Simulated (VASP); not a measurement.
# NiO (Fm-3m) in VASP: phonons with PBE+U

Aim: the phonons of NiO with PBE+U.

All numbers are computed with VASP 6.6.1; they aren't measurements. Logs are shortened: lines on timing, memory, paths and dates and some standing lists are left out, and cuts for length are marked.

### 1 The cell of the first run

It takes space group Fm-3m (No. 225, cubic). Conventional cell: a = 4.170 Å, b = 4.170 Å, c = 4.170 Å, α = 90.00°, β = 90.00°, γ = 90.00°. Ni (site symmetry m-3m) has 6 O at 2.08 Å within 2.8 Å. Within 2.8 Å of O (site symmetry m-3m) lie 6 Ni at 2.08 Å.

### 2 Phonons, PBE+U, collinear spin, antiferromagnetic start

File INCAR:

```
  PREC = Accurate
  ENCUT = 600
  EDIFF = 1E-8
  ISMEAR = 0
  SIGMA = 0.01
  LREAL = False
  LASPH = True
  NELM = 200
  ALGO = Normal
  ISIF = 2
  LWAVE = False
  LCHARG = False
  ISPIN = 2
  MAGMOM = 2 -2 0 0
  LORBIT = 11
  LMAXMIX = 4
  LDAU = True
  LDAUTYPE = 2
  LDAUL = 2 -1
  LDAUU = 6 0
  LDAUJ = 0 0
  LDAUPRINT = 1
  GGA = PE
  NBANDS = 28
  IBRION = 6
  NFREE = 2
  POTIM = 0.015
  NSW = 1
  GGA_COMPAT = False
```

File KPOINTS:

```
Automatic mesh
0
Gamma
  4 4 4
```

File POSCAR:

```
NiO
1.0
    4.1700000000      2.0850000000      2.0850000000
    2.0850000000      4.1700000000      2.0850000000
    2.0850000000      2.0850000000      4.1700000000
Ni O
2 2
Direct
    0.0000000000      0.0000000000      0.0000000000
    0.5000000000      0.5000000000      0.5000000000
    0.2500000000      0.2500000000      0.2500000000
    0.7500000000      0.7500000000      0.7500000000
```

Potentials or basis: VASP PAW PBE potentials, release 64 (Ni, O).

The run is started by

```bash
> cat potpaw_PBE.64/Ni/POTCAR potpaw_PBE.64/O/POTCAR > POTCAR
> mpirun -np 1 vasp_std > vasp.out
```

OUTCAR:

```text
PREC = Accurate
   ENCUT = 600
   EDIFF = 1E-8
   ISMEAR = 0
   LREAL = False
   LASPH = True
   NELM = 200
   ISIF = 2
   ISPIN = 2
   LORBIT = 11
   GGA = PE
   IBRION = 6
   NFREE = 2
   POTIM = 0.015
   NSW = 1

 ion  position               nearest neighbor table
   1  0.000  0.000  0.000-   4 2.08   4 2.08   4 2.08   3 2.08   3 2.08   3 2.08   2 2.95   2 2.95
                             2 2.95   2 2.95   2 2.95   2 2.95
   2  0.500  0.500  0.500-   3 2.08   3 2.08   3 2.08   4 2.08   4 2.08   4 2.08   1 2.95   1 2.95
                             1 2.95   1 2.95   1 2.95   1 2.95
   3  0.250  0.250  0.250-   1 2.08   1 2.08   1 2.08   2 2.08   2 2.08   2 2.08
   4  0.750  0.750  0.750-   2 2.08   2 2.08   2 2.08   1 2.08   1 2.08   1 2.08

  LATTYP: Found a trigonal (rhomboedric) cell.
 ALAT       =     5.1071861137
 COS(alpha) =     0.8333333333

  Lattice vectors:

 A1 = (   4.1700000000,   2.0850000000,   2.0850000000)
 A2 = (   2.0850000000,   4.1700000000,   2.0850000000)
 A3 = (   2.0850000000,   2.0850000000,   4.1700000000)

Analysis of symmetry for initial positions (statically):
=====================================================================
 Subroutine PRICEL returns following result:

  LATTYP: Found a face centered cubic cell.
 ALAT       =     4.1700000000
[... 12 lines left out ...]
 Subroutine GETGRP returns: Found 12 space group operations
 (whereof 12 operations were pure point group operations)
 out of a pool of 12 trial point group operations.

The static configuration has the point symmetry D_3d.

Analysis of symmetry for dynamics (positions and initial velocities):
=====================================================================
 Subroutine PRICEL returns following result:

  LATTYP: Found a face centered cubic cell.
 ALAT       =     4.1700000000
[... 12 lines left out ...]
 Subroutine GETGRP returns: Found 12 space group operations
 (whereof 12 operations were pure point group operations)
 out of a pool of 12 trial point group operations.

The dynamic configuration has the point symmetry D_3d.

Analysis of structural, dynamic, and magnetic symmetry:
=====================================================================
 Subroutine PRICEL returns following result:

  LATTYP: Found a face centered cubic cell.
 ALAT       =     4.1700000000
[... 12 lines left out ...]
 Subroutine GETGRP returns: Found 12 space group operations
 (whereof 12 operations were pure point group operations)
 out of a pool of 12 trial point group operations.

The overall configuration has the point symmetry D_3d.

 Subroutine INISYM returns: Found 12 space group operations
 (whereof 12 operations are pure point group operations),
 and found     2 'primitive' translations

----------------------------------------------------------------------------------------

                                     Primitive cell

  volume of cell :      18.1279

  direct lattice vectors                    reciprocal lattice vectors
     0.000000000 -2.085000000  2.085000000     0.239808153 -0.239808153  0.239808153
    -2.085000000  0.000000000  2.085000000    -0.239808153  0.239808153  0.239808153
    -2.085000000 -2.085000000  0.000000000    -0.239808153 -0.239808153 -0.239808153

  length of vectors
     2.948635278  2.948635278  2.948635278     0.415359906  0.415359906  0.415359906

  position of ions in fractional coordinates (direct lattice)
     0.000000000  0.000000000  0.000000000
     0.500000000  0.500000000  0.500000000

[... 299 lines left out ...]
  o =  0.9833  v =  0.0763  0.9942 -0.0005  0.0763  0.0009  0.0000  0.0000  0.0000  0.0000  0.0000      0.0000  0.0000  0.0000  0.0000  0.0000  0.0000  0.0000  0.0000  0.0000  0.0000
  o =  1.0301  v =  0.0011  0.0008  0.5000  0.0011 -0.8660  0.0000  0.0000  0.0000  0.0000  0.0000      0.0000  0.0000  0.0000  0.0000  0.0000  0.0000  0.0000  0.0000  0.0000  0.0000
  o =  1.0311  v = -0.0037 -0.0000  0.8660  0.0037  0.5000  0.0000  0.0000  0.0000  0.0000  0.0000      0.0000  0.0000  0.0000  0.0000  0.0000  0.0000  0.0000  0.0000  0.0000  0.0000

atom =   2  type =  1  l = 2

 onsite density matrix

spin component  1

  0.9814 -0.0000 -0.0009  0.0000 -0.0027
 -0.0000  0.9812  0.0001 -0.0000 -0.0001
 -0.0009  0.0001  0.1600  0.0027 -0.0011
  0.0000 -0.0000  0.0027  0.9814 -0.0006
 -0.0027 -0.0001 -0.0011 -0.0006  0.1613

spin component  2

  0.9835 -0.0000  0.0000 -0.0000  0.0001
 -0.0000  0.9833  0.0000 -0.0000 -0.0000
  0.0000  0.0000  1.0312 -0.0001 -0.0005
 -0.0000 -0.0000 -0.0001  0.9835  0.0000
  0.0001 -0.0000 -0.0005  0.0000  1.0318

 occupancies and eigenvectors

  o =  0.1594  v =  0.0025  0.0000  0.8660 -0.0025  0.5000  0.0000  0.0000  0.0000  0.0000  0.0000      0.0000  0.0000  0.0000  0.0000  0.0000  0.0000  0.0000  0.0000  0.0000  0.0000
  o =  0.1620  v = -0.0023 -0.0002  0.5000 -0.0023 -0.8660  0.0000  0.0000  0.0000  0.0000  0.0000      0.0000  0.0000  0.0000  0.0000  0.0000  0.0000  0.0000  0.0000  0.0000  0.0000
  o =  0.9812  v = -0.0663 -0.9956 -0.0002 -0.0663  0.0004  0.0000  0.0000  0.0000  0.0000  0.0000      0.0000  0.0000  0.0000  0.0000  0.0000  0.0000  0.0000  0.0000  0.0000  0.0000
  o =  0.9814  v =  0.7071  0.0000 -0.0031 -0.7071 -0.0018  0.0000  0.0000  0.0000  0.0000  0.0000      0.0000  0.0000  0.0000  0.0000  0.0000  0.0000  0.0000  0.0000  0.0000  0.0000
  o =  0.9814  v = -0.7040  0.0937 -0.0016 -0.7040  0.0028  0.0000  0.0000  0.0000  0.0000  0.0000      0.0000  0.0000  0.0000  0.0000  0.0000  0.0000  0.0000  0.0000  0.0000  0.0000
  o =  0.9833  v =  0.0000  0.0000  0.0000  0.0000  0.0000  0.1108  0.9876 -0.0002  0.1108  0.0004      0.0000  0.0000  0.0000  0.0000  0.0000  0.0000  0.0000  0.0000  0.0000  0.0000
  o =  0.9835  v =  0.0000  0.0000  0.0000  0.0000  0.0000  0.7071 -0.0000 -0.0026 -0.7071 -0.0015      0.0000  0.0000  0.0000  0.0000  0.0000  0.0000  0.0000  0.0000  0.0000  0.0000
  o =  0.9835  v =  0.0000  0.0000  0.0000  0.0000  0.0000 -0.6984  0.1567 -0.0015 -0.6984  0.0026      0.0000  0.0000  0.0000  0.0000  0.0000  0.0000  0.0000  0.0000  0.0000  0.0000
  o =  1.0310  v =  0.0000  0.0000  0.0000  0.0000  0.0000  0.0021  0.0000  0.8660 -0.0021  0.5000      0.0000  0.0000  0.0000  0.0000  0.0000  0.0000  0.0000  0.0000  0.0000  0.0000
  o =  1.0321  v =  0.0000  0.0000  0.0000  0.0000  0.0000 -0.0020  0.0010  0.5000 -0.0020 -0.8660      0.0000  0.0000  0.0000  0.0000  0.0000  0.0000  0.0000  0.0000  0.0000  0.0000

--------------------------------------- Ionic step        5  -------------------------------------------

 number of electron      32.0000005 magnetization       0.0000000

 Free energy of the ion-electron system (eV)
  ---------------------------------------------------
  ext. energy  EPLUGINS =         0.00000000
  ---------------------------------------------------
  free energy    TOTEN  =       -20.53135582 eV

  energy without entropy =      -20.53135582  energy(sigma->0) =      -20.53135582

 E-fermi :   6.4699     XC(G=0): -12.6718

 val. band max:        6.3914026811   @ k =   0.5000   0.5000   0.5000
 cond. band min:       9.8026580539   @ k =   0.0000   0.0000   0.0000
 fundamental gap:      3.4112553727
 Fermi energy:         6.4698615105

 spin component 1

 k-point     1 :       0.0000    0.0000    0.0000
  band No.  band energies     occupation
      1     -11.9554      1.00000
      2     -10.4970      1.00000
      3      -0.6260      1.00000
      4       0.2439      1.00000
      5       0.2576      1.00000
      6       2.2311      1.00000
[... 733 lines left out ...]
     27      26.2541      0.00000
     28      26.4293      0.00000
 Fermi energy:         6.4698615105

 spin component 2

 k-point     1 :       0.0000    0.0000    0.0000
  band No.  band energies     occupation
      1     -11.9557      1.00000
      2     -10.4969      1.00000
      3      -0.6258      1.00000
      4       0.2427      1.00000
      5       0.2573      1.00000
      6       2.2549      1.00000
[... 764 lines left out ...]
  FREE ENERGIE OF THE ION-ELECTRON SYSTEM (eV)
  ---------------------------------------------------
  free  energy   TOTEN  =       -20.5313558168 eV

  energy  without entropy=      -20.5313558168  energy(sigma->0) =      -20.53135582

 INTERNAL STRAIN TENSORS FROM DISPLACED ATOMS
 ============================================

 INTERNAL STRAIN TENSOR FOR ION    1 for displacements in x,y,z  (eV/Angst):
          X           Y           Z          XY          YZ          ZX
  --------------------------------------------------------------------------------
  x     0.00000     0.00000     0.00000     0.00000     0.00000     0.00000
  y     0.00000     0.00000     0.00000     0.00000     0.00000     0.00000
  z     0.00000     0.00000     0.00000     0.00000     0.00000     0.00000

 INTERNAL STRAIN TENSOR FOR ION    4 for displacements in x,y,z  (eV/Angst):
          X           Y           Z          XY          YZ          ZX
  --------------------------------------------------------------------------------
  x     0.00000     0.00000     0.00000     0.00000     0.00000     0.00000
  y     0.00000     0.00000     0.00000     0.00000     0.00000     0.00000
  z     0.00000     0.00000     0.00000     0.00000     0.00000     0.00000

 Eigenvectors and eigenvalues of the dynamical matrix
 ----------------------------------------------------

   1 f  =   16.092985 THz   101.115210 2PiTHz  536.804213 cm-1    66.555210 meV
             X         Y         Z           dx          dy          dz
      0.000000  0.000000  0.000000     0.000000   -0.000000    0.000000
      4.170000  4.170000  4.170000    -0.000000   -0.000000    0.000000
      2.085000  2.085000  2.085000    -0.408248   -0.408248   -0.408248
      6.255000  6.255000  6.255000     0.408248    0.408248    0.408248
[... 71 lines left out ...]
  12 f/i=    0.004151 THz     0.026082 2PiTHz    0.138464 cm-1     0.017167 meV
             X         Y         Z           dx          dy          dz
      0.000000  0.000000  0.000000    -0.361818   -0.361818   -0.361818
      4.170000  4.170000  4.170000    -0.361818   -0.361818   -0.361818
      2.085000  2.085000  2.085000    -0.189089   -0.189089   -0.189089
      6.255000  6.255000  6.255000    -0.189089   -0.189089   -0.189089

 ELASTIC MODULI CONTR FROM IONIC RELAXATION (kBar)
 Direction    XX          YY          ZZ          XY          YZ          ZX
 --------------------------------------------------------------------------------
 XX           0.0000      0.0000      0.0000      0.0000      0.0000      0.0000
 YY           0.0000      0.0000      0.0000      0.0000      0.0000      0.0000
 ZZ           0.0000      0.0000      0.0000      0.0000      0.0000      0.0000
 XY           0.0000      0.0000      0.0000      0.0000      0.0000      0.0000
 YZ           0.0000      0.0000      0.0000      0.0000      0.0000      0.0000
 ZX           0.0000      0.0000      0.0000      0.0000      0.0000      0.0000
 --------------------------------------------------------------------------------

 total charge

# of ion       s       p       d       tot
------------------------------------------
    1        0.342   0.426   8.248   9.016
    2        0.342   0.426   8.248   9.016
    3        1.546   3.478   0.000   5.024
    4        1.546   3.478   0.000   5.024
--------------------------------------------------
tot          3.775   7.808  16.496  28.080

 magnetization (x)

# of ion       s       p       d       tot
------------------------------------------
    1       -0.002  -0.006   1.746   1.737
    2        0.002   0.006  -1.746  -1.737
    3        0.000   0.000   0.000   0.000
    4        0.000   0.000   0.000   0.000
--------------------------------------------------
tot          0.000   0.000   0.000   0.000
```

Run time: 16 min. Hardware: 1 thread of Oxide Virtual Turin-like, shared host; peak memory 0.32 GiB.

What came out:

| Quantity | Value |
| --- | --- |
| Net moment | 0.00 μB per cell |
| Site moments | Ni +1.74, -1.74; O +0.00 μB |
| Valence electrons inside the program's atomic spheres | Ni 9.02; O 5.02 |
| Highest phonon frequency at Γ, LO-TO splitting left out | 537 cm⁻¹ |

Phonon frequencies in cm⁻¹ (negative: imaginary):
```csv
q point,frequencies
"(0.000, 0.000, 0.000)",0 0 0 196 196 320 331 331 368 378 378 537
```

Eigenvalues of the final occupation matrices:
```csv
site,spin,trace,eigenvalues
site 1 d,1,5.01,0.98 0.98 0.98 1.03 1.03
site 1 d,2,3.26,0.16 0.16 0.98 0.98 0.98
site 2 d,1,3.27,0.16 0.16 0.98 0.98 0.98
site 2 d,2,5.01,0.98 0.98 0.98 1.03 1.03
```

Caveat: the k points lie up to 0.62 Å⁻¹ apart; the cell stands under pressure or tension, which shifts response properties.
